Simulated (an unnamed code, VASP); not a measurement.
## W3Cl: VASP beside the unnamed code

File INCAR:

```
PREC     = Accurate       # precision mode
ENCUT    = 500            # plane-wave cutoff, eV
EDIFF    = 1E-6           # SCF threshold, eV
ISMEAR   = 0              # smearing method
SIGMA    = 0.1            # smearing width, eV
LREAL    = False          # projectors in reciprocal space
LASPH    = True           # aspherical terms in the spheres
NELM     = 200            # most SCF steps
ALGO     = Normal         # electronic algorithm
ISIF     = 2              # what is computed and relaxed
LWAVE    = False          # write WAVECAR
LCHARG   = True           # write CHGCAR
ISPIN    = 2              # spin polarisation
MAGMOM   = 0 0 0 0 0 0 0 0 # initial moments
LORBIT   = 11             # projections on sites
LMAXMIX  = 4              # l up to which the mixer works
GGA      = PE             # functional
LELF     = True           # ELF
LVHAR    = True         
NBANDS   = 63             # bands
GGA_COMPAT= False
```

The input KPOINTS:

```
Automatic mesh
0
Gamma
  6 6 4
```

Contents of POSCAR:

```
W3Cl
1.0
    5.9980825765      0.0000000000      0.0000000000
   -2.9990412882      5.1944918852      0.0000000000
    0.0000000000      0.0000000000      4.8143867257
W Cl
6 2
Direct
    0.8330000000      0.6660000000      0.2500000000
    0.1670000000      0.8330000000      0.7500000000
    0.3340000000      0.1670000000      0.2500000000
    0.1670000000      0.3340000000      0.7500000000
    0.8330000000      0.1670000000      0.2500000000
    0.6660000000      0.8330000000      0.7500000000
    0.3333333333      0.6666666667      0.2500000000
    0.6666666667      0.3333333333      0.7500000000
```

Input for the unnamed code:

```yaml
crystal:
  lattice:
    - [5.9980825765, 0.0, 0.0]
    - [-2.9990412882, 5.1944918852, 0.0]
    - [0.0, 0.0, 4.8143867257]
  atoms:
    - { symbol: W, position: [0.833, 0.666, 0.25] }
    - { symbol: W, position: [0.167, 0.833, 0.75] }
    - { symbol: W, position: [0.334, 0.167, 0.25] }
    - { symbol: W, position: [0.167, 0.334, 0.75] }
    - { symbol: W, position: [0.833, 0.167, 0.25] }
    - { symbol: W, position: [0.666, 0.833, 0.75] }
    - { symbol: Cl, position: [0.3333333333, 0.6666666667, 0.25] }
    - { symbol: Cl, position: [0.6666666667, 0.3333333333, 0.75] }
basis:
  ecutwfc: 420
kpoints:
  mp_grid: { grid: [6, 6, 4] }
hamiltonian:
  xc: pbe
scf:
  occupations: { method: gaussian, width: 0.1 }
  lower_state_search: "off"
output:
  forces: true
  stress: true
  eigenvalues: true
  populations: true
magnetization:
  spin_polarized: true
```

Alike in both runs: task single point; functional PBE; k mesh 6 × 6 × 4; occupations gaussian, width 0.1 eV; collinear spin.

|  | VASP | unnamed code |
| --- | --- | --- |
| version | VASP 6.6.1 | unnamed code |
| potentials or method | VASP PAW PBE potentials, release 64 (W_sv, Cl) | scalar-relativistic, plane waves, PAW |
| plane-wave cutoff (eV) | 500 | 420 |
| valence electrons in the cell | 98 | 98 |

|  | VASP | unnamed code | unnamed code less VASP |
| --- | --- | --- | --- |
| gap on the k mesh at the Fermi level (eV) | none | none | - |
| pressure (GPa) | -19.4 | -19.6 | -0.17 |
| traceless stress, the component that is largest in VASP (GPa) | -1.14 | -1.10 | +0.038 |
| rms of the force components (eV/Å) | 0.756 | 0.754 | -0.0020 |

Atom by atom the forces differ by 0.002 eV/Å (rms over components). A gap of «none» marks a metal or a gap that the smearing closes. The unnamed code's warnings: no starting moments, stability check not made.

Spin-orbit coupling is off throughout.

Run times:

|  | VASP | unnamed code |
| --- | --- | --- |
| wall time | not given | 34 s |
| run on | 1 core | 1 thread |
| processor | virtual AMD Turin | Intel Xeon Platinum 8259CL (Skylake/Cascade Lake) |
| launch command | `mpirun -np 1 vasp_std > vasp.out` | `dft run input.yaml --threads 1 --pin off --max-ram 2560MiB --backend cpu --events-out ev --progress --plain --runs-dir out` |

Each run was timed once on a shared host, so it is rough. A run may also have computed things that aren't shown. The unnamed code was a development build. These times show the scale of the cost.
